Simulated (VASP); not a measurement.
# Co: single point with PBE+U

Co:

```
Co
1.0
     0.00000    3.58900    3.58900
     1.79450    0.00000    1.79450
     1.79450    1.79450    0.00000
Co
2
Direct
  0.00000 0.00000 0.00000
  0.50000 0.00000 0.00000
```

```json
{"Program": "VASP 6.6.1", "Task": "single point", "Functional": "PBE", "Potentials or basis": "VASP PAW PBE potentials, release 64 (Co)", "Cutoff": "600 eV", "k mesh": "6 × 12 × 12", "Occupations": "fermi-dirac, width 0.05 eV", "Spin": "no spin polarisation", "Hubbard terms": "Co d U = 2.7 eV"}
```

The pressure is -25.5 GPa. The band gap on the k mesh is zero (band 9 reaches 9.26 eV, above the bottom of band 10 at 8.04 eV).

Levels at points of the mesh, in eV from the Fermi level:
| k point | band 7 | band 8 | band 9 | band 10 | band 11 | band 12 |
| --- | --- | --- | --- | --- | --- | --- |
| (0.00, 0.00, 0.00) | -1.46 | -0.77 | -0.77 | 0.30 | 0.30 | 0.43 |
| (0.50, 0.00, 0.00) | -1.43 | -1.43 | -0.48 | -0.48 | -0.48 | -0.48 |
| (0.00, 0.50, 0.00) | 0.30 | 0.30 | 0.43 | 0.66 | 0.66 | 3.09 |
| (0.50, 0.50, 0.00) | -0.92 | -0.92 | 0.39 | 0.39 | 3.08 | 3.08 |

Eigenvalues of the final occupation matrices:
```tsv
site	spin	trace	eigenvalues
site 1 d	1	3.68	0.66 0.66 0.66 0.85 0.85
site 1 d	2	3.68	0.66 0.66 0.66 0.85 0.85
site 2 d	1	3.68	0.66 0.66 0.66 0.85 0.85
site 2 d	2	3.68	0.66 0.66 0.66 0.85 0.85
```

Run time: 52 s on 1 thread of Intel Xeon 8259CL, on a shared host, peak memory 0.17 GiB.

Caveat: the run has no spin polarisation; U without spin polarisation on a metal has little footing; the U is typed as a test and isn't derived for this compound. Spin polarisation is off, so any magnetic state and its effect on volume and gap are missing.
